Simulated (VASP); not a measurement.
# BiTe (Fm-3m) in VASP: single point with PBE

Aim: the single point of BiTe with PBE.

All numbers are computed with VASP 6.6.1; they aren't measurements. Logs are shortened: lines on timing, memory, paths and dates and some standing lists are left out, and cuts for length are marked.

## (1) The cell of the first run

Symmetry: Fm-3m, No. 225, cubic system. The conventional cell has a = 6.502 Å, b = 6.502 Å, c = 6.502 Å, α = 90.00°, β = 90.00°, γ = 90.00°. Bi (site symmetry m-3m) has 6 Te at 3.25 Å within 4.3 Å. Te (site symmetry m-3m) has 6 Bi at 3.25 Å within 4.3 Å.

## (2) Single point, PBE

INCAR reads:

```
SYSTEM = BiTe
PREC = Accurate
ENCUT = 500
EDIFF = 1E-6
ISMEAR = 0
SIGMA = 0.1
LREAL = .False.
LASPH = .True.
NELM = 120
ALGO = Normal
ISIF = 2
LWAVE = .False.
LCHARG = .False.
GGA = PE
NBANDS = 18
GGA_COMPAT = .False.
```

KPOINTS reads:

```
regular mesh
0
Gamma
  12 12 12
  0 0 0
```

POSCAR reads:

```
BiTe
1.0
    0.0000000000      3.2511941646      3.2511941646
    3.2511941646      0.0000000000      3.2511941646
    3.2511941646      3.2511941646      0.0000000000
Bi Te
1 1
Direct
    0.5000000000      0.5000000000      0.5000000000
    0.0000000000      0.0000000000      0.0000000000
```

Potentials or basis: VASP PAW PBE potentials, release 64 (Bi_d, Te).

Run with:

```sh
$ cat potpaw_PBE.64/Bi_d/POTCAR potpaw_PBE.64/Te/POTCAR > POTCAR
$ mpirun -np 1 vasp_std > vasp.out
```

OUTCAR:

```text
SYSTEM = BiTe
   PREC = Accurate
   ENCUT = 500
   EDIFF = 1E-6
   ISMEAR = 0
   LREAL = .False.
   LASPH = .True.
   NELM = 120
   ISIF = 2
   GGA = PE

 ion  position               nearest neighbor table
   1  0.500  0.500  0.500-   2 3.25   2 3.25   2 3.25   2 3.25   2 3.25   2 3.25
   2  0.000  0.000  0.000-   1 3.25   1 3.25   1 3.25   1 3.25   1 3.25   1 3.25

  LATTYP: Found a face centered cubic cell.
 ALAT       =     6.5023883292

  Lattice vectors:

 A1 = (   0.0000000000,   3.2511941646,   3.2511941646)
 A2 = (   3.2511941646,   0.0000000000,   3.2511941646)
 A3 = (   3.2511941646,   3.2511941646,   0.0000000000)

Analysis of symmetry for initial positions (statically):
=====================================================================
 Subroutine PRICEL returns:
 Original cell was already a primitive cell.

 Routine SETGRP: Setting up the symmetry group for a
 face centered cubic supercell.

 Subroutine GETGRP returns: Found 48 space group operations
 (whereof 48 operations were pure point group operations)
 out of a pool of 48 trial point group operations.

The static configuration has the point symmetry O_h .

Analysis of symmetry for dynamics (positions and initial velocities):
=====================================================================
 Subroutine PRICEL returns:
 Original cell was already a primitive cell.

 Routine SETGRP: Setting up the symmetry group for a
 face centered cubic supercell.

 Subroutine GETGRP returns: Found 48 space group operations
 (whereof 48 operations were pure point group operations)
 out of a pool of 48 trial point group operations.

The dynamic configuration has the point symmetry O_h .

 Subroutine INISYM returns: Found 48 space group operations
 (whereof 48 operations are pure point group operations),
 and found     1 'primitive' translations

----------------------------------------------------------------------------------------

                                     Primitive cell

  volume of cell :      68.7320

  direct lattice vectors                    reciprocal lattice vectors
     0.000000000  3.251194165  3.251194165    -0.153789646  0.153789646  0.153789646
     3.251194165  0.000000000  3.251194165     0.153789646 -0.153789646  0.153789646
     3.251194165  3.251194165  0.000000000     0.153789646  0.153789646 -0.153789646

  length of vectors
     4.597882881  4.597882881  4.597882881     0.266371481  0.266371481  0.266371481

  position of ions in fractional coordinates (direct lattice)
     0.500000000  0.500000000  0.500000000
     0.000000000  0.000000000  0.000000000

[... 77 lines left out ...]
   LREAL  =      F    real-space projection
   EDIFFG = 0.1E-04   stopping-criterion for IOM
   NSW    =      0    number of steps for IOM
   IBRION =     -1    ionic relax: 0-MD 1-quasi-New 2-CG
   NFREE  =      0    steps in history (QN), initial steepest desc. (CG)
   ISIF   =      2    stress and relaxation
   ISYM   =      2    0-nonsym 1-usesym 2-fastsym
   POTIM  = 0.5000    time-step for ionic-motion
   TEBEG  =    0.0;   TEEND  =   0.0 temperature during run
   PSTRESS=    0.0 pullay stress
   NELECT =      21.0000    total number of electrons
   NUPDOWN=      -1.0000    fix difference up-down
   EMIN   =  10.00;   EMAX   =-10.00  energy-range for DOS
   EFERMI =   0.00;   METHOD = LEGACY
   ISMEAR =     0;   SIGMA  =   0.10  broadening in eV -4-tet -1-fermi 0-gaus
   EFERMI_NEDOS =   21; number of points for ismear=-14 and -15
   IALGO  =     38    algorithm
   IMIX   =      4    mixing-type and parameters
     AMIX     =   0.40;   BMIX     =  1.00
     AMIX_MAG =   1.60;   BMIX_MAG =  1.00
  volume/ion in A,a.u.               =      34.37       231.91
  Fermi-wavevector in a.u.,A,eV,Ry     =   1.102626  2.083662 16.541757  1.215785
  Thomas-Fermi vector in A             =   2.239072
   LORBIT       =      0    0 simple, 1 ext, 2 COOP (PROOUT), +10 PAW based schemes
   GGA     = PE    functional components
   LHFCALC =     F    Hartree Fock is set to
   AEXX    =    0.0000 exact exchange contribution
   IVDW    =     0    specifies the selected vdW correction
   LEPSILON=     F    determine dielectric tensor
   LRPA    =     F    only Hartree local field effects (RPA)
 non-spin polarized calculation
 Gauss-broadening in eV      SIGMA  =   0.10
  energy-cutoff  :      500.00
  volume of cell :       68.73
 maximum number of plane-waves:      1807
 NGX is ok and might be reduce to    36

 number of electron      20.9999996 magnetization

 Free energy of the ion-electron system (eV)
  ---------------------------------------------------
  ext. energy  EPLUGINS =         0.00000000
  ---------------------------------------------------
  free energy    TOTEN  =        -7.17944683 eV

  energy without entropy =       -7.17294902  energy(sigma->0) =       -7.17619792

 E-fermi :   6.4627     XC(G=0):  -9.3681

 val. band max:        6.4453449392   @ k =  -0.2500   0.2500   0.0000
 cond. band min:       6.4997119908   @ k =   0.2500   0.1667   0.0000
 fundamental gap:      0.0543670517
 Fermi energy:         6.4627263695

 k-point     1 :       0.0000    0.0000    0.0000
  band No.  band energies     occupation
      1     -16.6743      2.00000
      2     -16.6743      2.00000
      3     -16.6721      2.00000
      4     -16.6721      2.00000
      5     -16.6721      2.00000
      6      -6.9517      2.00000
[... 481 lines left out ...]
      5     -16.6654      2.00000
      6      -5.0147      2.00000
[... 10 lines left out ...]
     17      15.8960      0.00000
     18      17.1421      0.00000

 [... further k-points ...]

------------------------ aborting loop because EDIFF is reached ----------------------------------------

  FORCE on cell =-STRESS in cart. coord.  units (eV):
  Direction    XX          YY          ZZ          XY          YZ          ZX
  --------------------------------------------------------------------------------------
  -------------------------------------------------------------------------------------
  Total       -0.0359929     -0.0359929     -0.0359929     -0.0000000      0.0000000     -0.0000000
  in kB       -0.8390120     -0.8390120     -0.8390120     -0.0000000      0.0000000     -0.0000000
  external PRESSURE =      -0.8390120 kB  Pullay stress =       0.0000000 kB

 VOLUME and BASIS-vectors are now :
 -----------------------------------------------------------------------------
  energy-cutoff  :      500.00
  volume of cell :       68.73
      direct lattice vectors                 reciprocal lattice vectors
     0.000000000  3.251194165  3.251194165    -0.153789646  0.153789646  0.153789646
     3.251194165  0.000000000  3.251194165     0.153789646 -0.153789646  0.153789646
     3.251194165  3.251194165  0.000000000     0.153789646  0.153789646 -0.153789646

 POSITION                                       TOTAL-FORCE (eV/Angst)
 -----------------------------------------------------------------------------------
      3.25119      3.25119      3.25119        -0.000000      0.000000      0.000000
      0.00000      0.00000      0.00000         0.000000     -0.000000     -0.000000
 -----------------------------------------------------------------------------------
    total drift:                                0.000000      0.000000      0.000000

  FREE ENERGIE OF THE ION-ELECTRON SYSTEM (eV)
  ---------------------------------------------------
  free  energy   TOTEN  =        -7.1794468316 eV

  energy  without entropy=       -7.1729490171  energy(sigma->0) =       -7.17619792
```

OSZICAR:

```text
N       E                     dE             d eps       ncg     rms          rms(c)
DAV:   1     0.155248898946E+03    0.15525E+03   -0.96646E+03  2596   0.109E+03
DAV:   2     0.486185015333E+01   -0.15039E+03   -0.14635E+03  2764   0.297E+02
DAV:   3    -0.685063532558E+01   -0.11712E+02   -0.11580E+02  3156   0.872E+01
DAV:   4    -0.719157456467E+01   -0.34094E+00   -0.34064E+00  3254   0.161E+01
DAV:   5    -0.720408108589E+01   -0.12507E-01   -0.12506E-01  3400   0.285E+00    0.629E+00
DAV:   6    -0.717507958794E+01    0.29001E-01   -0.10236E-01  3694   0.194E+00    0.386E+00
DAV:   7    -0.717938585434E+01   -0.43063E-02   -0.26785E-02  2886   0.831E-01    0.597E-01
DAV:   8    -0.717930800187E+01    0.77852E-04   -0.38938E-03  3232   0.423E-01    0.118E-01
DAV:   9    -0.717944502651E+01   -0.13702E-03   -0.39497E-04  2964   0.125E-01    0.406E-02
DAV:  10    -0.717944664448E+01   -0.16180E-05   -0.12841E-05  3526   0.201E-02    0.286E-02
DAV:  11    -0.717944683156E+01   -0.18707E-06   -0.76681E-06  2796   0.176E-02
   1 F= -.71794468E+01 E0= -.71761979E+01  d E =-.649781E-02
```

Wall time 53 s (1 thread of Intel Xeon (Emerald Rapids), shared host); peak memory 0.25 GiB.

What came out:

```yaml
Free_energy: -7.1794 eV
Pressure: -0.1 GPa
Band_gap_on_the_k_mesh: zero (an odd number of electrons rules out a gap without spin polarisation)
```

Levels at points of the mesh, in eV from the Fermi level:
```csv
k point,band 7,band 8,band 9,band 10,band 11,band 12,band 13,band 14
"(0.00, 0.00, 0.00)",-8.18,-2.50,-2.50,-2.50,2.13,2.13,2.13,4.70
"(0.50, 0.00, 0.00)",-11.19,-1.88,-1.88,-1.60,-0.80,-0.59,-0.59,7.30
"(0.50, 0.50, 0.00)",-9.94,-5.55,-3.94,-3.94,2.31,3.53,3.53,4.85
```

Caveat: spin-orbit coupling is left out, which moves the levels of the heavy elements; an odd number of electrons without spin polarisation forces a metal; a magnetic or distorted state may lie lower.

The gap in the log of VASP goes by the Fermi energy; the results here count the filled bands.